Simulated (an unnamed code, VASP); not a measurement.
# Two plane-wave programs on Pt

The input INCAR:

```
SYSTEM = Pt
ALGO = Fast
EDIFF = 1E-7
ENCUT = 520
GGA = CA
ISIF = 2
ISMEAR = 0
LASPH = .TRUE.
LCHARG = .TRUE.
LELF = .TRUE.
LREAL = .FALSE.
LVHAR = .TRUE.
LWAVE = .FALSE.
NBANDS = 11
NELM = 60
PREC = Accurate
SIGMA = 0.15
```

KPOINTS

```
k-points
0
G
  20 20 20
  0 0 0
```

File POSCAR:

```
Pt
1.0
    0.1946767288      2.0441056528      2.0441056528
    2.0441056528      0.1946767288      2.0441056528
    2.0441056528      2.0441056528      0.1946767288
Pt
1
Direct
    0.0000000000      0.0000000000      0.0000000000
```

Input for the unnamed code:

```yaml
crystal:
  lattice:
    - [0.1946767288, 2.0441056528, 2.0441056528]
    - [2.0441056528, 0.1946767288, 2.0441056528]
    - [2.0441056528, 2.0441056528, 0.1946767288]
  atoms:
    - { symbol: Pt, position: [0.0, 0.0, 0.0] }
basis:
  ecutwfc: 420
kpoints:
  mp_grid: { grid: [20, 20, 20] }
hamiltonian:
  xc: lda
  pseudopotentials: { kind: paw, paw: { folder: soft_1 } }
scf:
  occupations: { method: gaussian, width: 0.15 }
output:
  forces: true
  stress: true
  eigenvalues: true
```

Change from the starting cell: equal engineering shear yz, xz and xy +0.1000, equal normal strain along x, y and z +0.0000.

Alike in both runs: task single point; functional LDA; k mesh 20 × 20 × 20; occupations gaussian, width 0.15 eV; no spin polarisation.

|  | VASP | unnamed code |
| --- | --- | --- |
| version | VASP 6.6.1 | unnamed code |
| potentials or method | VASP PAW LDA potentials, release 64 (Pt), cutoff 520 eV | scalar-relativistic, plane waves, PAW |
| valence electrons in the cell | 10 | 18 |

```csv
,VASP,unnamed code,unnamed code less VASP
gap on the k mesh at the Fermi level (eV),none,none,-
pressure (GPa),11.2,10.4,-0.82
"traceless stress, the component that is largest in VASP (GPa)",-11.39,-11.14,+0.249
```

LDA's correlation is that of Perdew and Zunger in VASP and of Perdew and Wang (1992) in the unnamed code. A gap of «none» marks a metal or a gap that the smearing closes. VASP's potentials hold 10 valence electrons a cell and the unnamed code's 18, so a difference there can come from the potentials and not from the codes.

Neither program's run includes spin-orbit coupling.

Run times:

|  | unnamed code | VASP |
| --- | --- | --- |
| wall time | 5.3 s | not given |
| run on | 1 thread | 1 core |
| processor | Intel Xeon 6975P-C (Granite Rapids) | Intel Xeon 6975P-C (Granite Rapids) |
| launch command | `dft run input.yaml --threads 1 --pin off --max-ram 2048MiB --backend cpu --events-out ev --progress --plain --runs-dir out` | `mpirun -np 1 vasp_std > vasp.out` |

Each run was timed once on a shared host, so it is rough. A time includes anything else that the run computed. The unnamed code was a development build.
